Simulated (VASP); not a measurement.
**CoO: single point with PBE+U**

The system is CoO.

```
CELL_PARAMETERS angstrom
0.00000 2.28791 2.28791
2.28791 0.00000 2.28791
2.28791 2.28791 0.00000
ATOMIC_POSITIONS crystal
Co 0.00000 0.00000 0.00000
O 0.25000 0.25000 0.25000
```

* Program: VASP 6.6.1
* Task: single point
* Functional: PBE
* Potentials or basis: VASP PAW PBE potentials, release 64 (Co_sv, O)
* Cutoff: 700 eV
* k mesh: 14 × 14 × 14
* Occupations: gaussian, width 0.02 eV
* Spin: collinear spin, ferromagnetic start
* Starting moments: [3.0, 0.0] μB
* Hubbard terms: Co d U = 3.32 eV

```
Pressure                                              : 4.4 GPa
Band gap on the k mesh                                : 0.39 eV
Net moment                                            : 3.00 μB per cell
Site moments                                          : Co +2.61; O +0.19 μB
Valence electrons inside the program's atomic spheres : Co 14.94; O 5.02
```

Levels at points of the mesh, in eV from the valence-band top:
Spin up:
```
           k point  band 9  band 10  band 11  band 12  band 13  band 14  band 15  band 16  band 17  band 18
(0.00, 0.00, 0.00)   -2.97    -2.97     0.00     0.00     0.00     0.39    14.12    14.12    14.12    19.68
(0.50, 0.00, 0.00)   -3.62    -3.02    -3.02    -0.79    -0.79     5.82     7.16    13.43    13.43    17.15
(0.50, 0.50, 0.00)   -4.16    -2.70    -2.35    -2.35    -1.99     5.02     9.98    11.04    14.20    14.20
```
Spin down:
```csv
k point,band 8,band 9,band 10,band 11,band 12,band 13
"(0.00, 0.00, 0.00)",-3.71,-1.38,-1.38,1.11,4.28,4.28
"(0.50, 0.00, 0.00)",-3.81,-0.91,-0.90,2.17,3.46,3.46
"(0.50, 0.50, 0.00)",-3.53,-1.07,-0.61,0.93,2.93,2.93
```

Eigenvalues of the final occupation matrices:
```
    site  spin  trace               eigenvalues
site 1 d     1   4.65  0.92 0.92 0.93 0.93 0.93
site 1 d     2   2.07  0.09 0.09 0.09 0.90 0.90
```

Wall time 88 s on 1 thread of Intel(R) Xeon(R) 6975P-C (Granite Rapids), with other jobs on the host, peak memory 0.26 GiB.

Caveat: the cell stands under pressure; a cell with one magnetic atom can't hold antiferromagnetic order, which such compounds often take. A k mesh can miss the band edges.
